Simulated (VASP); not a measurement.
# Ru (P6_3/mmc) in VASP: single point with r2SCAN

Aim: the single point of Ru with r2SCAN.

Program: VASP 6.6.1. These are calculated values, not measurements. Logs are shortened: lines on timing, memory, paths and dates and some standing lists are left out, and cuts for length are marked.

## 1. The cell of the first run

Symmetry: P6_3/mmc, No. 194, hexagonal system. Conventional cell: a = 2.704 Å, b = 2.704 Å, c = 4.268 Å, α = 90.00°, β = 90.00°, γ = 120.00°. Ru (site symmetry -6m2) has 12 Ru at 2.64 to 2.70 Å within 3.5 Å.

## 2. Single point, r2SCAN

The input, POSCAR:

```
Ru
1.0
    2.7036226228      0.0000000000      0.0000000000
   -1.3518113114      2.3414058736      0.0000000000
    0.0000000000      0.0000000000      4.2679745754
Ru
2
Direct
    0.3333333333      0.6666666667      0.2500000000
    0.6666666667      0.3333333333      0.7500000000
```

The input, INCAR.step1:

```
SYSTEM = Ru
  PREC = Accurate
  ENCUT = 550
  ISMEAR = 0
  SIGMA = 0.1
  LREAL = .False.
  LASPH = .True.
  NELM = 120
  NBANDS = 21
  GGA = PE
  ALGO = Normal
  EDIFF = 1E-5
  LWAVE = .True.
  LCHARG = .False.
  GGA_COMPAT = .False.
```

The input, INCAR.step2:

```
SYSTEM = Ru
  PREC = Accurate
  ENCUT = 550
  EDIFF = 1E-6
  ISMEAR = 0
  SIGMA = 0.1
  LREAL = .False.
  LASPH = .True.
  NELM = 120
  ALGO = Normal
  ISIF = 2
  LWAVE = .False.
  LCHARG = .True.
  METAGGA = R2SCAN
  LMIXTAU = .True.
  LELF = .True.
  LVHAR = .True.
  NBANDS = 21
  ISTART = 1
  GGA_COMPAT = .False.
```

The input, KPOINTS:

```
regular mesh
0
Gamma
  18 18 10
  0 0 0
```

Potentials or basis: VASP PAW PBE potentials, release 64 (Ru_pv).

Command:

```
> cat potpaw_PBE.64/Ru_pv/POTCAR > POTCAR
> cp INCAR.step1 INCAR
> mpirun -np 1 vasp_std > vasp.out
> cp INCAR.step2 INCAR
> mpirun -np 1 vasp_std > vasp.out
```

OUTCAR:

```text
SYSTEM = Ru
   PREC = Accurate
   ENCUT = 550
   EDIFF = 1E-6
   ISMEAR = 0
   LREAL = .False.
   LASPH = .True.
   NELM = 120
   ISIF = 2
   METAGGA = R2SCAN
   ISTART = 1

 ion  position               nearest neighbor table
   1  0.333  0.667  0.250-   2 2.64   2 2.64   2 2.64   2 2.64   2 2.64   2 2.64
   2  0.667  0.333  0.750-   1 2.64   1 2.64   1 2.64   1 2.64   1 2.64   1 2.64

  LATTYP: Found a hexagonal cell.
 ALAT       =     2.7036226228
 C/A-ratio  =     1.5786132796

  Lattice vectors:

 A1 = (   2.7036226228,   0.0000000000,   0.0000000000)
 A2 = (  -1.3518113114,   2.3414058736,   0.0000000000)
 A3 = (   0.0000000000,   0.0000000000,   4.2679745754)

Analysis of symmetry for initial positions (statically):
=====================================================================
 Subroutine PRICEL returns:
 Original cell was already a primitive cell.

 Routine SETGRP: Setting up the symmetry group for a
 hexagonal supercell.

 Subroutine GETGRP returns: Found 24 space group operations
 (whereof 12 operations were pure point group operations)
 out of a pool of 24 trial point group operations.

The static configuration has the point symmetry D_3d.
 The point group associated with its full space group is D_6h.

Analysis of symmetry for dynamics (positions and initial velocities):
=====================================================================
 Subroutine PRICEL returns:
 Original cell was already a primitive cell.

 Routine SETGRP: Setting up the symmetry group for a
 hexagonal supercell.

 Subroutine GETGRP returns: Found 24 space group operations
 (whereof 12 operations were pure point group operations)
 out of a pool of 24 trial point group operations.

The dynamic configuration has the point symmetry D_3d.
 The point group associated with its full space group is D_6h.

 Subroutine INISYM returns: Found 24 space group operations
 (whereof 12 operations are pure point group operations),
 and found     1 'primitive' translations

----------------------------------------------------------------------------------------

                                     Primitive cell

  volume of cell :      27.0175

  direct lattice vectors                    reciprocal lattice vectors
     2.703622623  0.000000000  0.000000000     0.369874106  0.213546915  0.000000000
    -1.351811311  2.341405874  0.000000000     0.000000000  0.427093829  0.000000000
     0.000000000  0.000000000  4.267974575     0.000000000  0.000000000  0.234303176

  length of vectors
     2.703622623  2.703622623  4.267974575     0.427093829  0.427093829  0.234303176

  position of ions in fractional coordinates (direct lattice)
     0.333333333  0.666666667  0.250000000
     0.666666667  0.333333333  0.750000000

  ion indices of the primitive-cell ions
   primitive index   ion index
                 1           1
                 2           2

----------------------------------------------------------------------------------------

 KPOINTS: regular mesh

Automatic generation of k-mesh.
 Grid dimensions read from file:
 generate k-points for:   18   18   10

 Generating k-lattice:

  Cartesian coordinates                     Fractional coordinates (reciprocal lattice)
     0.020548561  0.011863717  0.000000000     0.055555556  0.000000000  0.000000000
     0.000000000  0.023727435  0.000000000     0.000000000  0.055555556  0.000000000
     0.000000000  0.000000000  0.023430318     0.000000000  0.000000000  0.100000000

  Length of vectors
     0.023727435  0.023727435  0.023430318

  Shift w.r.t. Gamma in fractional coordinates (k-lattice)
     0.000000000  0.000000000  0.000000000

 Subroutine IBZKPT returns following result:
 ===========================================

 Found    222 irreducible k-points:

 Following reciprocal coordinates:
            Coordinates               Weight
  0.000000  0.000000  0.000000      1.000000
  0.055556  0.000000  0.000000      6.000000
  0.111111  0.000000  0.000000      6.000000
  0.166667  0.000000  0.000000      6.000000
  0.222222  0.000000  0.000000      6.000000
  0.277778  0.000000  0.000000      6.000000
[... 16 lines left out ...]
  0.333333  0.111111  0.000000     12.000000
  0.388889  0.111111  0.000000     12.000000
 [... further k-points ...]
   k-points           NKPTS =    222   k-points in BZ     NKDIM =    222   number of bands    NBANDS=     21
   number of dos      NEDOS =    301   number of ions     NIONS =      2
   total plane-waves  NPLWV =  20736
   dimension x,y,z NGX =    24 NGY =   24 NGZ =   36
   dimension x,y,z NGXF=    48 NGYF=   48 NGZF=   72
   ions per type =               2
   NGX,Y,Z   is equivalent  to a cutoff of  14.76, 14.76, 14.02 a.u.
   NGXF,Y,Z  is equivalent  to a cutoff of  29.52, 29.52, 28.05 a.u.
 SYSTEM =  Ru
   PREC   = accura    normal or accurate (medium, high low for compatibility)
   ISTART =      1    job   : 0-new  1-cont  2-samecut
   ICHARG =      0    charge: 1-file 2-atom 10-const
   ISPIN  =      1    spin polarized calculation?
   LNONCOLLINEAR =      F non collinear calculations
   LSORBIT =      F    spin-orbit coupling
   LASPH  =      T    aspherical Exc in radial PAW
   ENCUT  =  550.0 eV  40.42 Ry    6.36 a.u.   5.17  5.17  8.16*2*pi/ulx,y,z
   NELM   =    120;   NELMIN=  2; NELMDL=  0     # of ELM steps
   EDIFF  = 0.1E-05   stopping-criterion for ELM
   LREAL  =      F    real-space projection
   EDIFFG = 0.1E-04   stopping-criterion for IOM
   NSW    =      0    number of steps for IOM
   IBRION =     -1    ionic relax: 0-MD 1-quasi-New 2-CG
   NFREE  =      0    steps in history (QN), initial steepest desc. (CG)
   ISIF   =      2    stress and relaxation
   ISYM   =      2    0-nonsym 1-usesym 2-fastsym
   POTIM  = 0.5000    time-step for ionic-motion
   TEBEG  =    0.0;   TEEND  =   0.0 temperature during run
   PSTRESS=    0.0 pullay stress
   NELECT =      28.0000    total number of electrons
   NUPDOWN=      -1.0000    fix difference up-down
   EMIN   =  10.00;   EMAX   =-10.00  energy-range for DOS
   EFERMI =   0.00;   METHOD = LEGACY
   ISMEAR =     0;   SIGMA  =   0.10  broadening in eV -4-tet -1-fermi 0-gaus
   EFERMI_NEDOS =   21; number of points for ismear=-14 and -15
   IALGO  =     38    algorithm
   IMIX   =      4    mixing-type and parameters
     AMIX     =   0.40;   BMIX     =  1.00
     AMIX_MAG =   1.60;   BMIX_MAG =  1.00
  volume/ion in A,a.u.               =      13.51        91.16
  Fermi-wavevector in a.u.,A,eV,Ry     =   1.656708  3.130724 37.343658  2.744681
  Thomas-Fermi vector in A             =   2.744586
   LORBIT       =      0    0 simple, 1 ext, 2 COOP (PROOUT), +10 PAW based schemes
   METAGGA = R2SCAN    functional components
   LHFCALC =     F    Hartree Fock is set to
   AEXX    =    0.0000 exact exchange contribution
   IVDW    =     0    specifies the selected vdW correction
   LEPSILON=     F    determine dielectric tensor
   LRPA    =     F    only Hartree local field effects (RPA)
 non-spin polarized calculation
 Gauss-broadening in eV      SIGMA  =   0.10
  energy-cutoff  :      550.00
  volume of cell :       27.02
 maximum number of plane-waves:       808
 NGX is ok and might be reduce to    24

 number of electron      28.0000000 magnetization

 Free energy of the ion-electron system (eV)
  ---------------------------------------------------
  ext. energy  EPLUGINS =         0.00000000
  ---------------------------------------------------
  free energy    TOTEN  =       -50.85849497 eV

  energy without entropy =      -50.84967050  energy(sigma->0) =      -50.85408274

 E-fermi :  12.8129     XC(G=0): -15.4431

 val. band max:       12.8119783374   @ k =   0.1667   0.1111   0.3000
 cond. band min:      12.8354771849   @ k =   0.0556   0.0000   0.1000
 fundamental gap:      0.0234988475
 Fermi energy:        12.8129001052

 k-point     1 :       0.0000    0.0000    0.0000
  band No.  band energies     occupation
      1     -32.2884      2.00000
      2     -31.2647      2.00000
      3     -31.2647      2.00000
      4     -31.0766      2.00000
      5     -31.0766      2.00000
      6     -31.0282      2.00000
[... 13 lines left out ...]
     20      21.2312      0.00000
     21      23.7506      0.00000

 k-point     2 :       0.0556    0.0000    0.0000
  band No.  band energies     occupation
      1     -32.2768      2.00000
      2     -31.2893      2.00000
      3     -31.2731      2.00000
      4     -31.1023      2.00000
      5     -31.0798      2.00000
      6     -31.0336      2.00000
[... 13 lines left out ...]
     20      21.2311      0.00000
     21      23.7322      0.00000

 k-point     3 :       0.1111    0.0000    0.0000
  band No.  band energies     occupation
      1     -32.2427      2.00000
      2     -31.3601      2.00000
      3     -31.2967      2.00000
      4     -31.1758      2.00000
      5     -31.0896      2.00000
      6     -31.0498      2.00000
[... 13 lines left out ...]
     20      21.2311      0.00000
     21      23.6733      0.00000

 k-point     4 :       0.1667    0.0000    0.0000
  band No.  band energies     occupation
      1     -32.1881      2.00000
      2     -31.4686      2.00000
      3     -31.3319      2.00000
      4     -31.2862      2.00000
      5     -31.1054      2.00000
      6     -31.0769      2.00000
[... 13 lines left out ...]
     20      21.2312      0.00000
     21      23.5725      0.00000

 k-point     5 :       0.2222    0.0000    0.0000
  band No.  band energies     occupation
      1     -32.1165      2.00000
      2     -31.6016      2.00000
      3     -31.4183      2.00000
      4     -31.3738      2.00000
      5     -31.1257      2.00000
      6     -31.1148      2.00000
[... 13 lines left out ...]
     20      21.2311      0.00000
     21      23.4440      0.00000
[... 382 lines left out ...]
     20      21.8675      0.00000
     21      23.3914      0.00000

 k-point    22 :       0.2778    0.1111    0.0000
  band No.  band energies     occupation
      1     -31.9166      2.00000
      2     -31.8612      2.00000
      3     -31.7133      2.00000
      4     -31.4719      2.00000
      5     -31.2356      2.00000
      6     -31.2257      2.00000
[... 13 lines left out ...]
     20      23.2601      0.00000
     21      23.3127      0.00000

 k-point    23 :       0.3333    0.1111    0.0000
  band No.  band energies     occupation
      1     -31.9624      2.00000
      2     -31.8304      2.00000
      3     -31.7811      2.00000
      4     -31.5234      2.00000
      5     -31.2957      2.00000
      6     -31.2486      2.00000
[... 13 lines left out ...]
     20      22.2663      0.00000
     21      24.2629      0.00000

 k-point    24 :       0.3889    0.1111    0.0000
  band No.  band energies     occupation
      1     -32.0281      2.00000
      2     -31.8253      2.00000
      3     -31.7604      2.00000
      4     -31.5564      2.00000
      5     -31.3485      2.00000
      6     -31.2634      2.00000
[... 13 lines left out ...]
     20      21.2312      0.00000
     21      24.6120      0.00000

 [... further k-points ...]

------------------------ aborting loop because EDIFF is reached ----------------------------------------

  FORCE on cell =-STRESS in cart. coord.  units (eV):
  Direction    XX          YY          ZZ          XY          YZ          ZX
  --------------------------------------------------------------------------------------
  -------------------------------------------------------------------------------------
  Total        0.1694433      0.1694433      0.1915157      0.0000000      0.0000000      0.0000000
  in kB       10.0482471     10.0482471     11.3571787      0.0000000      0.0000000      0.0000000
  external PRESSURE =      10.4845576 kB  Pullay stress =       0.0000000 kB

 VOLUME and BASIS-vectors are now :
 -----------------------------------------------------------------------------
  energy-cutoff  :      550.00
  volume of cell :       27.02
      direct lattice vectors                 reciprocal lattice vectors
     2.703622623  0.000000000  0.000000000     0.369874106  0.213546915  0.000000000
    -1.351811311  2.341405874  0.000000000     0.000000000  0.427093829  0.000000000
     0.000000000  0.000000000  4.267974575     0.000000000  0.000000000  0.234303176

 POSITION                                       TOTAL-FORCE (eV/Angst)
 -----------------------------------------------------------------------------------
     -0.00000      1.56094      1.06699        -0.000000      0.000000      0.000000
      1.35181      0.78047      3.20098         0.000000      0.000000      0.000000
 -----------------------------------------------------------------------------------
    total drift:                                0.000000     -0.000000      0.000000

  FREE ENERGIE OF THE ION-ELECTRON SYSTEM (eV)
  ---------------------------------------------------
  free  energy   TOTEN  =       -50.8584949716 eV

  energy  without entropy=      -50.8496705026  energy(sigma->0) =      -50.85408274
```

Run time: 5.8 min. Hardware: 1 thread of Intel Xeon 8481C, shared host; peak memory 0.24 GiB.

Results:

| Property | Result |
| --- | --- |
| Free energy | -50.8585 eV |
| Pressure | 1.0 GPa |
| Band gap on the k mesh | zero (bands 14 and 15 overlap by 3.28 eV) |

Levels at points of the mesh, in eV from the Fermi level:
```
           k point  band 12  band 13  band 14  band 15  band 16  band 17
(0.00, 0.00, 0.00)    -2.00    -2.00    -1.48    -1.48     1.25     1.25
(0.50, 0.00, 0.00)    -1.88    -1.57     1.49     1.93     2.02     4.27
(0.00, 0.00, 0.50)    -2.90    -2.82    -2.82     0.58     0.58     0.58
(0.50, 0.00, 0.50)    -1.12     0.47     0.47     1.76     1.76     3.57
```

Caveat: the PAW data sets were made with another functional, which shifts forces and pressure a little.

The gap in the log of VASP goes by the Fermi energy; the results here count the filled bands.